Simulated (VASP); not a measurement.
# Al (P6_3/mmc) in VASP: notebook, part 2 of 2

VASP 6.6.1.

## Step 3: Relaxation of cell and atoms, PBEsol

This run uses another cell than the first one, of 16.60 Å³/atom.

INCAR reads:

```
SYSTEM = Al
  ALGO = Normal
  EDIFF = 1E-7
  EDIFFG = -0.002
  ENCUT = 500
  GGA = PS
  GGA_COMPAT = .False.
  IBRION = 2
  ISIF = 3
  ISMEAR = 0
  LASPH = .True.
  LCHARG = .False.
  LREAL = .False.
  LWAVE = .False.
  NELM = 120
  NELMIN = 4
  NSW = 100
  PREC = Accurate
  SIGMA = 0.1
```

KPOINTS reads:

```
k-points
0
Gamma
  18 18 10
  0 0 0
```

POSCAR reads:

```
Al
1.0
    2.8633495052      0.0000000000      0.0000000000
   -1.4316747526      2.4797334114      0.0000000000
    0.0000000000      0.0000000000      4.6758497419
Al
2
Direct
    0.3333333333      0.6666666667      0.2500000000
    0.6666666667      0.3333333333      0.7500000000
```

Potentials or basis: VASP PAW PBE potentials, release 64 (Al).

Command:

```sh
$ cat potpaw_PBE.64/Al/POTCAR > POTCAR
$ mpirun -np 1 vasp_std > vasp.out
```

OUTCAR:

```text
SYSTEM = Al
   EDIFF = 1E-7
   EDIFFG = -0.002
   ENCUT = 500
   GGA = PS
   IBRION = 2
   ISIF = 3
   ISMEAR = 0
   LASPH = .True.
   LREAL = .False.
   NELM = 120
   NELMIN = 4
   NSW = 100
   PREC = Accurate

 ion  position               nearest neighbor table
   1  0.333  0.667  0.250-   2 2.86   2 2.86   2 2.86   2 2.86   2 2.86   2 2.86
   2  0.667  0.333  0.750-   1 2.86   1 2.86   1 2.86   1 2.86   1 2.86   1 2.86

  LATTYP: Found a hexagonal cell.
 ALAT       =     2.8633495052
 C/A-ratio  =     1.6330000000

  Lattice vectors:

 A1 = (   2.8633495052,   0.0000000000,   0.0000000000)
 A2 = (  -1.4316747526,   2.4797334114,   0.0000000000)
 A3 = (   0.0000000000,   0.0000000000,   4.6758497419)

Analysis of symmetry for initial positions (statically):
=====================================================================
 Subroutine PRICEL returns:
 Original cell was already a primitive cell.

 Routine SETGRP: Setting up the symmetry group for a
 hexagonal supercell.

 Subroutine GETGRP returns: Found 24 space group operations
 (whereof 12 operations were pure point group operations)
 out of a pool of 24 trial point group operations.

The static configuration has the point symmetry D_3d.
 The point group associated with its full space group is D_6h.

Analysis of symmetry for dynamics (positions and initial velocities):
=====================================================================
 Subroutine PRICEL returns:
 Original cell was already a primitive cell.

 Routine SETGRP: Setting up the symmetry group for a
 hexagonal supercell.

 Subroutine GETGRP returns: Found 24 space group operations
 (whereof 12 operations were pure point group operations)
 out of a pool of 24 trial point group operations.

The dynamic configuration has the point symmetry D_3d.
 The point group associated with its full space group is D_6h.

 Subroutine INISYM returns: Found 24 space group operations
 (whereof 12 operations are pure point group operations),
[... 129 lines left out ...]
 Gauss-broadening in eV      SIGMA  =   0.10
  energy-cutoff  :      500.00
  volume of cell :       33.20
 maximum number of plane-waves:       857
 NGX is ok and might be reduce to    24

--------------------------------------- Ionic step        1  -------------------------------------------

 number of electron       6.0000000 magnetization

 Free energy of the ion-electron system (eV)
  ---------------------------------------------------
  ext. energy  EPLUGINS =         0.00000000
  ---------------------------------------------------
  free energy    TOTEN  =        -8.11401410 eV

  energy without entropy =       -8.10834700  energy(sigma->0) =       -8.11118055

------------------------ aborting loop because EDIFF is reached ----------------------------------------

  FORCE on cell =-STRESS in cart. coord.  units (eV):
  Direction    XX          YY          ZZ          XY          YZ          ZX
  --------------------------------------------------------------------------------------
  -------------------------------------------------------------------------------------
  Total       -0.2510494     -0.2510494     -0.2814832     -0.0000000      0.0000000      0.0000000
  in kB      -12.1151810    -12.1151810    -13.5838596     -0.0000000      0.0000000      0.0000000
  external PRESSURE =     -12.6047405 kB  Pullay stress =       0.0000000 kB
[... 275 lines left out ...]
--------------------------------------- Ionic step        9  -------------------------------------------

 number of electron       6.0000000 magnetization

 Free energy of the ion-electron system (eV)
  ---------------------------------------------------
  ext. energy  EPLUGINS =         0.00000000
  ---------------------------------------------------
  free energy    TOTEN  =        -8.11626231 eV

  energy without entropy =       -8.11090885  energy(sigma->0) =       -8.11358558

 E-fermi :   8.0700     XC(G=0): -10.2978

 val. band max:        8.0680268007   @ k =   0.2778   0.2222   0.5000
 cond. band min:       8.0817080887   @ k =   0.3333   0.3333   0.3000
 fundamental gap:      0.0136812880
 Fermi energy:         8.0700046751

 k-point     1 :       0.0000    0.0000    0.0000
  band No.  band energies     occupation
      1      -3.1440      2.00000
      2       3.4502      2.00000
      3       3.7153      2.00000
      4      18.6428      0.00000
      5      18.6428      0.00000
      6      19.0349      0.00000
      7      19.0349      0.00000
[... 221 lines left out ...]
 k-point    24 :       0.3889    0.1111    0.0000
  band No.  band energies     occupation
      1       1.7811      2.00000
      2       4.3408      2.00000
      3       8.0548      1.17046
      4       8.5323      0.00000
      5      10.3522      0.00000
      6      10.7077      0.00000
      7      11.8529      0.00000

 [... further k-points ...]

------------------------ aborting loop because EDIFF is reached ----------------------------------------

  FORCE on cell =-STRESS in cart. coord.  units (eV):
  Direction    XX          YY          ZZ          XY          YZ          ZX
  --------------------------------------------------------------------------------------
  -------------------------------------------------------------------------------------
  Total        0.0037059      0.0037059      0.0036037      0.0000000     -0.0000000      0.0000000
  in kB        0.1818933      0.1818933      0.1768766      0.0000000     -0.0000000      0.0000000
  external PRESSURE =       0.1802210 kB  Pullay stress =       0.0000000 kB
[... 17 lines left out ...]
  FREE ENERGIE OF THE ION-ELECTRON SYSTEM (eV)
  ---------------------------------------------------
  free  energy   TOTEN  =        -8.1162623052 eV

  energy  without entropy=       -8.1109088513  energy(sigma->0) =       -8.11358558

 reached required accuracy - stopping structural energy minimisation
```

OSZICAR:

```text
N       E                     dE             d eps       ncg     rms          rms(c)
DAV:   1    -0.105599817952E+01   -0.10560E+01   -0.22965E+03  3115   0.651E+02
DAV:   2    -0.810303740465E+01   -0.70470E+01   -0.66709E+01  4137   0.485E+01
DAV:   3    -0.817294387452E+01   -0.69906E-01   -0.69466E-01  4515   0.620E+00
[... 53 lines left out ...]
       N       E                     dE             d eps       ncg     rms          rms(c)
DAV:   1    -0.811626229552E+01   -0.29769E-06   -0.23759E-05  4151   0.312E-02    0.414E-03
DAV:   2    -0.811626226363E+01    0.31885E-07   -0.15894E-07  3626   0.307E-03    0.152E-03
DAV:   3    -0.811626226635E+01   -0.27181E-08   -0.19377E-08  1624   0.889E-04    0.597E-04
DAV:   4    -0.811626230523E+01   -0.38874E-07   -0.86058E-09  1554   0.605E-04
   9 F= -.81162623E+01 E0= -.81135856E+01  d E =-.307487E-06
```

CONTCAR:

```text
Al
   1.00000000000000
     2.8508780482374205    0.0000000000000000    0.0000000000000000
    -1.4254390241187103    2.4689328128484216    0.0000000000000000
    -0.0000000000000000   -0.0000000000000000    4.6376773276179817
  Al
     2
Direct
     0.3333333332999970    0.6666666667000030    0.2500000000000000
     0.6666666667000030    0.3333333332999970    0.7500000000000000

  0.00000000E+00  0.00000000E+00  0.00000000E+00
  0.00000000E+00  0.00000000E+00  0.00000000E+00
```

Run time: 80 s. Hardware: 1 thread of Intel Xeon 8481C, shared host; peak memory 0.18 GiB.

What came out:

| Item | Value |
| --- | --- |
| Free energy | -8.1163 eV |
| Relaxed volume | 16.32 Å³/atom |
| Relaxed cell | a = 2.851 Å, b = 2.851 Å, c = 4.638 Å, α = 90.00°, β = 90.00°, γ = 120.00° |
| Space group after relaxing (to 0.1 Å) | P6_3/mmc (No. 194) |
| Energy gained by relaxing | 1.1 meV/atom |
| Ionic steps | 9 |
| Pressure after relaxing | 0.0 GPa |
| Band gap on the k mesh | zero (bands 3 and 4 overlap by 7.43 eV) |

Step by step:
```
step  energy change (eV)  largest force (eV/Å)  pressure (GPa)  volume (Å³)
   1              0.0000                0.0000           -1.26        33.20
   2             -0.0022                0.0000            0.18        32.58
   3             -0.0022                0.0000            0.01        32.65
   4             -0.0022                0.0000           -0.02        32.66
   5             -0.0022                0.0000           -0.02        32.66
   6             -0.0022                0.0000           -0.02        32.66
   7             -0.0022                0.0000           -0.02        32.66
   8             -0.0022                0.0000           -0.02        32.66
   9             -0.0022                0.0000            0.02        32.64
```

Final structure:
```
CELL_PARAMETERS angstrom
2.85088 0.00000 0.00000
-1.42544 2.46893 0.00000
0.00000 0.00000 4.63768
ATOMIC_POSITIONS crystal
Al 0.33333 0.66667 0.25000
Al 0.66667 0.33333 0.75000
```

Levels at points of the mesh, in eV from the Fermi level:
```tsv
k point	band 1	band 2	band 3	band 4	band 5	band 6	band 7
(0.00, 0.00, 0.00)	-11.21	-4.62	-4.35	10.57	10.57	10.96	10.96
(0.50, 0.00, 0.00)	-5.37	-5.19	0.60	1.18	1.48	1.81	5.58
(0.00, 0.00, 0.50)	-9.50	-9.50	3.52	3.52	11.81	11.81	11.81
(0.50, 0.00, 0.50)	-3.97	-3.97	-3.25	-3.25	7.05	7.05	7.60
```

Caveat: the PAW data sets were made with another functional, which shifts forces and pressure a little.

## Step 4: Single point, PBEsol

This run uses another cell than the first one, of 16.60 Å³/atom.

INCAR reads:

```
PREC = Accurate
ENCUT = 500
EDIFF = 1E-6
ISMEAR = 0
SIGMA = 0.1
LREAL = F
LASPH = T
NELM = 120
ALGO = Normal
ISIF = 2
LWAVE = F
LCHARG = F
GGA = PS
NBANDS = 10
GGA_COMPAT = F
```

KPOINTS reads:

```
regular mesh
0
Gamma
  9 9 4
```

POSCAR is that of step 3.

Command:

```sh
$ cat potpaw_PBE.64/Al/POTCAR > POTCAR
$ mpirun -np 1 vasp_std > vasp.out
```

Wall time 13 s (1 thread of Intel Xeon 8481C, shared host); peak memory 0.14 GiB.

It converged, with:

* Free energy: -8.0936 eV
* Pressure: -1.2 GPa
* Band gap on the k mesh: zero (bands 3 and 4 overlap by 7.09 eV)

Stress tensor (GPa, compression positive):
```
-0.77  0.00  0.00
 0.00 -0.77  0.00
 0.00  0.00 -2.07
```

Levels at points of the mesh, in eV from the Fermi level:
```csv
k point,band 1,band 2,band 3,band 4,band 5,band 6,band 7
"(0.00, 0.00, 0.00)",-11.02,-4.50,-4.30,10.57,10.57,11.00,11.00
"(0.00, 0.00, 0.50)",-9.34,-9.34,3.50,3.50,11.82,11.82,11.82
```

Caveat: the PAW data sets were made with another functional, which shifts forces and pressure a little.

## Step 5: Overview

```csv
task,cell,k mesh,gap on the mesh (eV),pressure (GPa)
single point,"a = 2.850, b = 2.850, c = 4.637 Å, angles 90.0, 90.0, 120.0°, 2 atoms",18 × 18 × 10,none,0.1
relaxation of cell and atoms,"relaxed from a = 2.863, b = 2.863, c = 4.676 Å, angles 90.0, 90.0, 120.0°, 2 atoms",18 × 18 × 10,none,0.0
single point,"a = 2.863, b = 2.863, c = 4.676 Å, angles 90.0, 90.0, 120.0°, 2 atoms",9 × 9 × 4,none,-1.2
```

Alike in all rows: level PBEsol; potentials or basis VASP PAW PBE potentials, release 64 (Al); no spin polarisation; cutoff (eV) 500; smearing gaussian 0.1 eV.

Caveats: the PAW data sets were made with another functional, which shifts forces and pressure a little.

Total energies depend on the potentials used, so only differences within one code and one set of settings carry meaning.

The gap in the log of VASP goes by the Fermi energy; the results here count the filled bands.